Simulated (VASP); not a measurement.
## Pt: relaxation of cell and atoms with r2SCAN

Pt:

```
CELL_PARAMETERS angstrom
-1.66341 1.43013 1.72785
1.54275 -1.37948 1.55654
1.72179 1.43786 -1.67720
ATOMIC_POSITIONS crystal
Pt 0.00000 0.00000 0.00000
```

```json
{"Program": "VASP 6.6.1", "Task": "relaxation of cell and atoms", "Functional": "r2SCAN", "Potentials or basis": "VASP PAW PBE potentials, release 64 (Pt)", "Cutoff": "550 eV", "k mesh": "16 × 16 × 16", "Occupations": "gaussian, width 0.15 eV", "Spin": "no spin polarisation", "Dipole correction": "no", "Further INCAR settings": "ALGO = Normal; EDIFF = 1e-07; IBRION = 2; EDIFFG = -0.01; NSW = 100; ISIF = 3"}
```

The relaxed volume is 15.53 Å³/atom. The relaxed cell is a = 2.750 Å, b = 2.750 Å, c = 2.750 Å, α = 104.33°, β = 120.85°, γ = 103.87°. The space group after relaxing (to 0.1 Å) is I4/mmm (No. 139) and the energy gained by relaxing is 116.1 meV/atom. The ionic steps are 13 and the pressure after relaxing is 0.0 GPa. The band gap on the k mesh is zero (bands 5 and 6 overlap by 2.24 eV).

Stress tensor (GPa, compression positive):
```
 0.06  0.01  0.02
 0.01 -0.03  0.01
 0.02  0.01 -0.07
```

The path:
```tsv
step	energy change (eV)	largest force (eV/Å)	pressure (GPa)	volume (Å³)
1	0.0000	0.0000	5.30	15.34
2	-0.0516	0.0000	-11.94	16.39
3	-0.0821	0.0000	-7.32	15.94
4	-0.0620	0.0000	16.47	14.77
5	-0.1065	0.0000	1.37	15.41
6	-0.1155	0.0000	0.76	15.49
7	-0.1155	0.0000	0.77	15.49
8	-0.1156	0.0000	-1.61	15.62
9	-0.1159	0.0000	-0.47	15.56
10	-0.1161	0.0000	0.17	15.52
11	-0.1161	0.0000	0.04	15.52
12	-0.1161	0.0000	0.03	15.52
13	-0.1161	0.0000	-0.01	15.53
```

Final structure:
```xyz
1
Lattice="-1.6848 1.3576 1.6975 1.6850 -1.3617 1.6935 1.6885 1.3571 -1.6943" Properties=species:S:1:pos:R:3 pbc="T T T"
Pt    0.0000    0.0000    0.0000
```

Levels at points of the mesh, in eV from the Fermi level:
```
           k point  band 2  band 3  band 4  band 5  band 6  band 7  band 8  band 9
(0.00, 0.00, 0.00)   -4.99   -3.29   -2.86   -2.82   -0.49   16.38   16.44   21.98
(0.50, 0.00, 0.00)   -5.94   -1.75    0.41    0.61    0.93    7.63   13.36   14.92
(0.00, 0.50, 0.00)   -3.65   -3.40   -1.70   -0.60    0.61    5.29   15.94   20.76
(0.50, 0.50, 0.00)   -5.98   -1.69    0.41    0.62    0.96    7.67   13.31   14.81
(0.00, 0.00, 0.50)   -5.98   -1.69    0.41    0.62    0.96    7.67   13.30   14.81
(0.50, 0.00, 0.50)   -3.66   -3.40   -1.69   -0.61    0.61    5.29   15.94   20.76
(0.00, 0.50, 0.50)   -5.94   -1.75    0.41    0.60    0.93    7.63   13.36   14.92
(0.50, 0.50, 0.50)   -6.63    0.21    0.22    0.83    5.68    5.83   12.18   13.29
```

Wall time 17 min on 4 MPI ranks on Intel(R) Xeon(R) 6975P-C (Granite Rapids), on a shared host, peak memory 0.5 GiB a rank.

Caveat: the PAW data sets were made with another functional, which shifts forces and pressure a little; spin-orbit coupling is left out, which moves the levels of the heavy elements.
